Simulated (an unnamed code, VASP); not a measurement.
# One calculation of TiN, two programs

INCAR

```
PREC     = Accurate       # precision mode
ENCUT    = 520            # plane-wave cutoff, eV
EDIFF    = 1E-6           # SCF threshold, eV
ISMEAR   = 1              # smearing method
SIGMA    = 0.1            # smearing width, eV
LREAL    = F              # projectors in reciprocal space
LASPH    = T              # aspherical terms in the spheres
NELM     = 120            # most SCF steps
ALGO     = Normal         # electronic algorithm
ISIF     = 2              # what is computed and relaxed
LWAVE    = F              # write WAVECAR
LCHARG   = F              # write CHGCAR
LDIPOL   = T            
IDIPOL   = 3            
DIPOL    = 0.5 0.5 0.640
GGA      = PS             # functional
NBANDS   = 63             # bands
GGA_COMPAT= F            
NELMDL   = -8
```

The input KPOINTS:

```
regular mesh
0
Gamma
  8 8 1
```

POSCAR

```
TiN
1.0
    4.1298993598      0.0000000000      0.0000000000
    0.0000000000      4.1298993598      0.0000000000
    0.0000000000      0.0000000000     23.8692639883
Ti N
6 6
Direct
    0.5000000000      0.5000000000      0.5457574440
    0.0000000000      0.0000000000      0.5623468739
    0.0000000000      0.5000000000      0.6406598632
    0.5000000000      0.0000000000      0.6406598632
    0.5000000000      0.5000000000      0.7238108926
    0.0000000000      0.0000000000      0.7251986364
    0.0000000000      0.5000000000      0.5488157166
    0.5000000000      0.0000000000      0.5488157166
    0.5000000000      0.5000000000      0.6393613288
    0.0000000000      0.0000000000      0.6430457384
    0.0000000000      0.5000000000      0.7327046973
    0.5000000000      0.0000000000      0.7327046973
```

Input for the unnamed code:

```yaml
crystal:
  lattice:
    - [4.1298993598, 0.0, 0.0]
    - [0.0, 4.1298993598, 0.0]
    - [0.0, 0.0, 23.8692639883]
  atoms:
    - { symbol: Ti, position: [0.5, 0.5, 0.545757444] }
    - { symbol: Ti, position: [0.0, 0.0, 0.5623468739] }
    - { symbol: "N", position: [0.0, 0.5, 0.5488157166] }
    - { symbol: "N", position: [0.5, 0.0, 0.5488157166] }
    - { symbol: Ti, position: [0.0, 0.5, 0.6406598632] }
    - { symbol: Ti, position: [0.5, 0.0, 0.6406598632] }
    - { symbol: "N", position: [0.5, 0.5, 0.6393613288] }
    - { symbol: "N", position: [0.0, 0.0, 0.6430457384] }
    - { symbol: Ti, position: [0.5, 0.5, 0.7238108926] }
    - { symbol: Ti, position: [0.0, 0.0, 0.7251986364] }
    - { symbol: "N", position: [0.0, 0.5, 0.7327046973] }
    - { symbol: "N", position: [0.5, 0.0, 0.7327046973] }
basis:
  ecutwfc: 420
kpoints:
  mp_grid: { grid: [8, 8, 1] }
hamiltonian:
  xc: pbesol
  pseudopotentials: { kind: paw, paw: { folder: soft_1 } }
scf:
  occupations: { method: methfessel_paxton, width: 0.1 }
  n_extra_bands: 14
  max_iter: 160
output:
  forces: true
  eigenvalues: true
  write_density: true
  write_potential: true
  elf: true
  volumetric_format: npy
efield:
  axis: 3
  dipole_correction: true
```

Alike in both runs: task single point; functional PBEsol; k mesh 8 × 8 × 1; occupations methfessel-paxton of order 1, width 0.1 eV; no spin polarisation.

|  | VASP | unnamed code |
| --- | --- | --- |
| version | VASP 6.6.1 | unnamed code |
| potentials or method | VASP PAW PBE potentials, release 64 (Ti_sv, N) | scalar-relativistic, plane waves, PAW |
| plane-wave cutoff (eV) | 520 | 420 |
| valence electrons in the cell | 102 | 102 |

```csv
,VASP,unnamed code,unnamed code less VASP
gap on the k mesh at the Fermi level (eV),none,none,-
rms of the force components (eV/Å),0.710,0.710,-0.0005
```

VASP's potentials were made for PBE, not for PBEsol, and the unnamed code warns of the same on its side. A gap of «none» marks a metal or a gap that the smearing closes. The unnamed code's warnings: xc potential rough in thin density.

Run times:

- unnamed code: 14 s of wall time on 6 threads of an Intel Xeon Platinum 8259CL (Skylake/Cascade Lake), started by `dft run input.yaml --threads 6 --pin off --max-ram 17408MiB --backend cpu --events-out ev --progress --plain --runs-dir out`.

Each time is that of a single run on a host shared with other jobs, which can slow it. A run may also have computed things that aren't shown. The unnamed code was a development build. These times show the scale of the cost.
